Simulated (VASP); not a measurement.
A run of VASP 6.6.1:

File INCAR:

```
  ALGO = Normal
  EDIFF = 1E-6
  ENCUT = 500
  GGA = PE
  GGA_COMPAT = F
  ISIF = 2
  ISMEAR = -1
  LASPH = T
  LCHARG = F
  LREAL = F
  LWAVE = F
  NBANDS = 21
  NELM = 120
  PREC = Accurate
  SIGMA = 0.02
```

The input KPOINTS:

```
k-points
0
Gamma
  6 6 6
```

The input POSCAR:

```
Sn
1.0
    0.0000000000      3.2256679491      3.2844597792
    3.2256679491      0.0000000000      3.2844597792
    3.2256679491      3.2256679491      0.0000000000
Sn
2
Direct
    0.0000000000      0.0000000000      0.0000000000
    0.2500000000      0.2500000000      0.2500000000
```

Potentials or basis: VASP PAW PBE potentials, release 64 (Sn_d).

Launch:

```bash
$ cat potpaw_PBE.64/Sn_d/POTCAR > POTCAR
$ mpirun -np 1 vasp_std > vasp.out
```

Hardware: 1 thread of Intel Xeon 8481C, on a shared host.

Estimate the wall time of this run.

Run time: 18 s on 1 thread of Intel Xeon 8481C (shared host), peak memory 0.21 GiB. Counts: scf iterations 12, k points 30.
